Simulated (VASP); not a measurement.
# InSe (P1) in VASP: relaxation of cell and atoms with PBE

Aim: the relaxation of cell and atoms of InSe with PBE.

Everything below comes from runs of VASP 6.6.1. Logs are shortened: lines on timing, memory, paths and dates and some standing lists are left out, and cuts for length are marked.

### Step 1. The cell of the first run

The typed cell holds 8 atoms: a = 4.072 Å, b = 4.088 Å, c = 18.267 Å, α = 88.80°, β = 89.92°, γ = 120.97°.

### Step 2. Relaxation of cell and atoms, PBE

The input, INCAR:

```
SYSTEM = InSe
  PREC = Accurate
  ENCUT = 600
  EDIFF = 1E-6
  ISMEAR = 0
  SIGMA = 0.1
  LREAL = .False.
  LASPH = .True.
  NELM = 60
  ALGO = Normal
  ISIF = 3
  LWAVE = .False.
  LCHARG = .False.
  GGA = PE
  IBRION = 2
  NSW = 80
  EDIFFG = -0.025
```

The input, KPOINTS:

```
regular mesh
0
Gamma
  6 6 1
  0 0 0
```

The input, POSCAR:

```
InSe
1.0
    4.0715185349     -0.0392431640      0.0029912322
   -2.0697448444      3.5250689511      0.0424907496
    0.0136959404      0.2325568718     18.2652592277
In Se
4 4
Direct
    0.3153933858      0.6552925864      0.1744863972
    0.6692985524      0.3214071464      0.6741149365
    0.3382415319      0.6735853556      0.3293161984
    0.6720714483      0.3470462253      0.8226149226
    0.3454035961      0.6923754541      0.6056535168
    0.6583506585      0.3262901304      0.1051064142
    0.3263460451      0.6543996549      0.8910807121
    0.6748947818      0.3296034468      0.3976269022
```

Potentials or basis: VASP PAW PBE potentials, release 64 (In_d, Se).

On the command line:

```bash
$ cat potpaw_PBE.64/In_d/POTCAR potpaw_PBE.64/Se/POTCAR > POTCAR
$ mpirun -np 1 vasp_std > vasp.out
```

OUTCAR:

```text
SYSTEM = InSe
   PREC = Accurate
   ENCUT = 600
   EDIFF = 1E-6
   ISMEAR = 0
   LREAL = .False.
   LASPH = .True.
   NELM = 60
   ISIF = 3
   GGA = PE
   IBRION = 2
   NSW = 80
   EDIFFG = -0.025

 ion  position               nearest neighbor table
   1  0.315  0.655  0.174-   6 2.64   6 2.64   6 2.71   3 2.83
   2  0.669  0.321  0.674-   5 2.56   5 2.66   4 2.72   5 2.75
   3  0.338  0.674  0.329-   8 2.61   8 2.64   8 2.71   1 2.83
   4  0.672  0.347  0.823-   7 2.62   7 2.65   7 2.70   2 2.72
   5  0.345  0.692  0.606-   2 2.56   2 2.66   2 2.75
   6  0.658  0.326  0.105-   1 2.64   1 2.64   1 2.71
   7  0.326  0.654  0.891-   4 2.62   4 2.65   4 2.70
   8  0.675  0.330  0.398-   3 2.61   3 2.64   3 2.71

  LATTYP: Found a triclinic cell.
 ALAT       =     4.0199686487
 B/A-ratio  =     1.0128707726
 C/A-ratio  =     4.5440018016
 COS(alpha) =     0.0013616148
 COS(beta)  =     0.0227259911
 COS(gamma) =     0.4895852034

  Lattice vectors:

 A1 = (  -2.0017736905,  -3.4858257871,  -0.0454819818)
 A2 = (  -4.0715185349,   0.0392431640,  -0.0029912322)
 A3 = (  -0.0136959404,  -0.2325568718, -18.2652592277)

Analysis of symmetry for initial positions (statically):
=====================================================================
 Subroutine PRICEL returns:
 Original cell was already a primitive cell.

 Routine SETGRP: Setting up the symmetry group for a
 triclinic supercell.

 Subroutine GETGRP returns: Found  1 space group operations
 (whereof  1 operations were pure point group operations)
 out of a pool of  2 trial point group operations.

The static configuration has the point symmetry C_1 .

Analysis of symmetry for dynamics (positions and initial velocities):
=====================================================================
 Subroutine PRICEL returns:
 Original cell was already a primitive cell.

 Routine SETGRP: Setting up the symmetry group for a
 triclinic supercell.

 Subroutine GETGRP returns: Found  1 space group operations
 (whereof  1 operations were pure point group operations)
 out of a pool of  2 trial point group operations.

The dynamic configuration has the point symmetry C_1 .

 Subroutine INISYM returns: Found  1 space group operations
 (whereof  1 operations are pure point group operations),
 and found     1 'primitive' translations

----------------------------------------------------------------------------------------

                                     Primitive cell

  volume of cell :     260.6246

  direct lattice vectors                    reciprocal lattice vectors
     4.071518535 -0.039243164  0.002991232     0.247008212  0.145055409 -0.002032090
    -2.069744844  3.525068951  0.042490750     0.002752933  0.285342597 -0.003635102
     0.013695940  0.232556872 18.265259228    -0.000046856 -0.000687552  0.054757533

  length of vectors
     4.071708751  4.088001993 18.266744782     0.286458125  0.285379029  0.054761870

  position of ions in fractional coordinates (direct lattice)
     0.315393386  0.655292586  0.174486397
     0.669298552  0.321407146  0.674114936
     0.338241532  0.673585356  0.329316198
     0.672071448  0.347046225  0.822614923
     0.345403596  0.692375454  0.605653517
     0.658350658  0.326290130  0.105106414
     0.326346045  0.654399655  0.891080712
     0.674894782  0.329603447  0.397626902

  ion indices of the primitive-cell ions
   primitive index   ion index
                 1           1
                 2           2
                 3           3
                 4           4
                 5           5
                 6           6
                 7           7
                 8           8

----------------------------------------------------------------------------------------

 KPOINTS: regular mesh

Automatic generation of k-mesh.
 Grid dimensions read from file:
 generate k-points for:    6    6    1

 Generating k-lattice:

  Cartesian coordinates                     Fractional coordinates (reciprocal lattice)
     0.041168035  0.024175901 -0.000338682     0.166666667 -0.000000000 -0.000000000
     0.000458822  0.047557099 -0.000605850    -0.000000000  0.166666667  0.000000000
    -0.000046856 -0.000687552  0.054757533    -0.000000000  0.000000000  1.000000000

  Length of vectors
     0.047743021  0.047563171  0.054761870

  Shift w.r.t. Gamma in fractional coordinates (k-lattice)
     0.000000000  0.000000000  0.000000000

 Subroutine IBZKPT returns following result:
 ===========================================

 Found     20 irreducible k-points:

 Following reciprocal coordinates:
            Coordinates               Weight
  0.000000  0.000000  0.000000      1.000000
  0.166667  0.000000  0.000000      2.000000
  0.333333  0.000000 -0.000000      2.000000
  0.500000  0.000000  0.000000      1.000000
  0.000000  0.166667  0.000000      2.000000
  0.166667  0.166667  0.000000      2.000000
[... 12 lines left out ...]
  0.333333  0.500000  0.000000      2.000000
  0.500000  0.500000  0.000000      1.000000
   k-points           NKPTS =     20   k-points in BZ     NKDIM =     20   number of bands    NBANDS=     45
   number of dos      NEDOS =    301   number of ions     NIONS =      8
   total plane-waves  NPLWV = 194400
   dimension x,y,z NGX =    36 NGY =   36 NGZ =  150
   dimension x,y,z NGXF=    72 NGYF=   72 NGZF=  300
   ions per type =               4   4
   NGX,Y,Z   is equivalent  to a cutoff of  14.70, 14.64, 13.65 a.u.
   NGXF,Y,Z  is equivalent  to a cutoff of  29.40, 29.28, 27.30 a.u.
 SYSTEM =  InSe
   PREC   = accura    normal or accurate (medium, high low for compatibility)
   ISTART =      0    job   : 0-new  1-cont  2-samecut
   ICHARG =      2    charge: 1-file 2-atom 10-const
   ISPIN  =      1    spin polarized calculation?
   LNONCOLLINEAR =      F non collinear calculations
   LSORBIT =      F    spin-orbit coupling
   LASPH  =      T    aspherical Exc in radial PAW
   ENCUT  =  600.0 eV  44.10 Ry    6.64 a.u.   8.13  8.16 36.48*2*pi/ulx,y,z
   NELM   =     60;   NELMIN=  2; NELMDL= -5     # of ELM steps
   EDIFF  = 0.1E-05   stopping-criterion for ELM
   LREAL  =      F    real-space projection
   EDIFFG = -.3E-01   stopping-criterion for IOM
   NSW    =     80    number of steps for IOM
   IBRION =      2    ionic relax: 0-MD 1-quasi-New 2-CG
   NFREE  =      1    steps in history (QN), initial steepest desc. (CG)
   ISIF   =      3    stress and relaxation
   ISYM   =      2    0-nonsym 1-usesym 2-fastsym
   POTIM  = 0.5000    time-step for ionic-motion
   TEBEG  =    0.0;   TEEND  =   0.0 temperature during run
   PSTRESS=    0.0 pullay stress
   NELECT =      76.0000    total number of electrons
   NUPDOWN=      -1.0000    fix difference up-down
   EMIN   =  10.00;   EMAX   =-10.00  energy-range for DOS
   EFERMI =   0.00;   METHOD = LEGACY
   ISMEAR =     0;   SIGMA  =   0.10  broadening in eV -4-tet -1-fermi 0-gaus
   EFERMI_NEDOS =   21; number of points for ismear=-14 and -15
   IALGO  =     38    algorithm
   IMIX   =      4    mixing-type and parameters
     AMIX     =   0.40;   BMIX     =  1.00
     AMIX_MAG =   1.60;   BMIX_MAG =  1.00
  volume/ion in A,a.u.               =      32.58       219.85
  Fermi-wavevector in a.u.,A,eV,Ry     =   1.085611  2.051507 16.035162  1.178551
  Thomas-Fermi vector in A             =   2.221729
   LORBIT       =      0    0 simple, 1 ext, 2 COOP (PROOUT), +10 PAW based schemes
   GGA     = PE    functional components
   LHFCALC =     F    Hartree Fock is set to
   AEXX    =    0.0000 exact exchange contribution
   IVDW    =     0    specifies the selected vdW correction
   LEPSILON=     F    determine dielectric tensor
   LRPA    =     F    only Hartree local field effects (RPA)
 conjugate gradient relaxation of ions
 non-spin polarized calculation
 Gauss-broadening in eV      SIGMA  =   0.10
  energy-cutoff  :      600.00
  volume of cell :      260.62
 maximum number of plane-waves:      8721
 NGX is ok and might be reduce to    36

--------------------------------------- Ionic step        1  -------------------------------------------

 number of electron      76.0000001 magnetization

 Free energy of the ion-electron system (eV)
  ---------------------------------------------------
  ext. energy  EPLUGINS =         0.00000000
  ---------------------------------------------------
  free energy    TOTEN  =       -28.30309686 eV

  energy without entropy =      -28.30309686  energy(sigma->0) =      -28.30309686

------------------------ aborting loop because EDIFF is reached ----------------------------------------

  FORCE on cell =-STRESS in cart. coord.  units (eV):
  Direction    XX          YY          ZZ          XY          YZ          ZX
  --------------------------------------------------------------------------------------
  -------------------------------------------------------------------------------------
  Total        1.5375535      2.6932442      3.1321395      1.3118654      0.5764622     -0.3885897
  in kB        9.4520372     16.5565907     19.2546787      8.0646300      3.5437737     -2.3888365
  external PRESSURE =      15.0877689 kB  Pullay stress =       0.0000000 kB
[... 107 lines left out ...]
  FREE ENERGIE OF THE ION-ELECTRON SYSTEM (eV)
  ---------------------------------------------------
  free  energy   TOTEN  =       -28.3961712145 eV

  energy  without entropy=      -28.3961712043  energy(sigma->0) =      -28.39617121

[... ionic steps 4 to 9 ...]

--------------------------------------- Ionic step       10  -------------------------------------------

 number of electron      75.9999994 magnetization

------------------------ aborting loop because EDIFF is reached ----------------------------------------

  FORCE on cell =-STRESS in cart. coord.  units (eV):
  Direction    XX          YY          ZZ          XY          YZ          ZX
  --------------------------------------------------------------------------------------
  -------------------------------------------------------------------------------------
  Total       -0.0739828      0.0294549     -0.0317346      0.1332789     -0.0877389     -0.0344612
  in kB       -0.4408899      0.1755322     -0.1891175      0.7942558     -0.5228674     -0.2053667
  external PRESSURE =      -0.1514917 kB  Pullay stress =       0.0000000 kB
[... 69 lines left out ...]
  energy  without entropy=      -28.4289776144  energy(sigma->0) =      -28.42897762

--------------------------------------- Ionic step       12  -------------------------------------------

 number of electron      75.9999995 magnetization

 Free energy of the ion-electron system (eV)
  ---------------------------------------------------
  ext. energy  EPLUGINS =         0.00000000
  ---------------------------------------------------
  free energy    TOTEN  =       -28.43018130 eV

  energy without entropy =      -28.43018130  energy(sigma->0) =      -28.43018130

 E-fermi :   2.9066     XC(G=0):  -8.1679

 val. band max:        2.5361391722   @ k =   0.0000   0.0000   0.0000
 cond. band min:       3.2772070892   @ k =   0.0000   0.0000   0.0000
 fundamental gap:      0.7410679170
 Fermi energy:         2.9065862873

 k-point     1 :       0.0000    0.0000    0.0000
  band No.  band energies     occupation
      1     -11.8563      2.00000
      2     -11.8523      2.00000
      3     -11.6857      2.00000
      4     -11.6855      2.00000
      5     -11.6838      2.00000
      6     -11.6837      2.00000
[... 984 lines left out ...]
  FREE ENERGIE OF THE ION-ELECTRON SYSTEM (eV)
  ---------------------------------------------------
  free  energy   TOTEN  =       -28.4301813038 eV

  energy  without entropy=      -28.4301813003  energy(sigma->0) =      -28.43018130

 reached required accuracy - stopping structural energy minimisation
```

Wall time 31 min (1 thread of Intel Xeon 6975P-C (Granite Rapids), shared host); peak memory 0.63 GiB.

Results:

```
Free energy                           : -28.4302 eV
Relaxed volume                        : 33.61 Å³/atom
Relaxed cell                          : a = 4.090 Å, b = 4.089 Å, c = 18.579 Å, α = 89.49°, β = 90.25°, γ = 120.05°
Space group after relaxing (to 0.1 Å) : C2 (No. 5)
Energy gained by relaxing             : 15.9 meV/atom
Ionic steps                           : 12
Pressure after relaxing               : 0.0 GPa
Largest force after relaxing          : 0.023 eV/Å
Band gap on the k mesh                : 0.74 eV
```

Forces on the atoms (eV/Å):
```
In   0.011  0.020 -0.002
In  -0.010 -0.001  0.012
In   0.001 -0.013 -0.007
In   0.000  0.002 -0.013
Se  -0.004 -0.003  0.014
Se   0.003 -0.003  0.004
Se   0.013  0.002 -0.009
Se  -0.014 -0.003  0.001
```

The path:
| step | energy change (eV) | largest force (eV/Å) | pressure (GPa) | volume (Å³) |
| --- | --- | --- | --- | --- |
| 1 | 0.0000 | 0.7008 | 1.51 | 260.62 |
| 2 | -0.0905 | 0.3060 | -0.66 | 272.34 |
| 3 | -0.0931 | 0.3407 | -0.38 | 270.58 |
| 4 | -0.1107 | 0.1333 | -0.06 | 269.03 |
| 5 | -0.1118 | 0.1415 | 0.06 | 268.51 |
| 6 | -0.1180 | 0.0866 | 0.04 | 268.52 |
| 7 | -0.1216 | 0.1074 | 0.01 | 268.53 |
| 8 | -0.1217 | 0.1142 | 0.02 | 268.53 |
| 9 | -0.1249 | 0.0756 | -0.01 | 268.71 |
| 10 | -0.1258 | 0.0550 | -0.02 | 268.85 |
| 11 | -0.1259 | 0.0534 | 0.00 | 268.88 |
| 12 | -0.1271 | 0.0227 | 0.01 | 268.92 |

Final structure:
```
In Se
1.0
     4.08961   -0.00171   -0.00940
    -2.04643    3.54032    0.01834
    -0.03893    0.07115   18.57834
In Se
4 4
Direct
  0.32379 0.66048 0.17561
  0.67415 0.34112 0.67228
  0.33609 0.66504 0.32763
  0.66583 0.33313 0.82453
  0.34069 0.67710 0.60360
  0.65776 0.33093 0.10699
  0.33233 0.66359 0.89318
  0.66937 0.32861 0.39618
```

Levels at points of the mesh, in eV from the valence-band top:
```
           k point  band 35  band 36  band 37  band 38  band 39  band 40  band 41  band 42
(0.00, 0.00, 0.00)    -0.85    -0.85    -0.78     0.00     0.74     1.44     2.26     2.29
(0.50, 0.00, 0.00)    -1.77    -1.73    -1.36    -1.15     1.64     1.77     1.97     2.07
(0.00, 0.50, 0.00)    -1.78    -1.73    -1.36    -1.15     1.64     1.77     1.98     2.06
(0.50, 0.50, 0.00)    -1.77    -1.72    -1.36    -1.15     1.65     1.77     1.98     2.07
```

Caveat: spin-orbit coupling is left out, which moves the levels of the heavy elements.
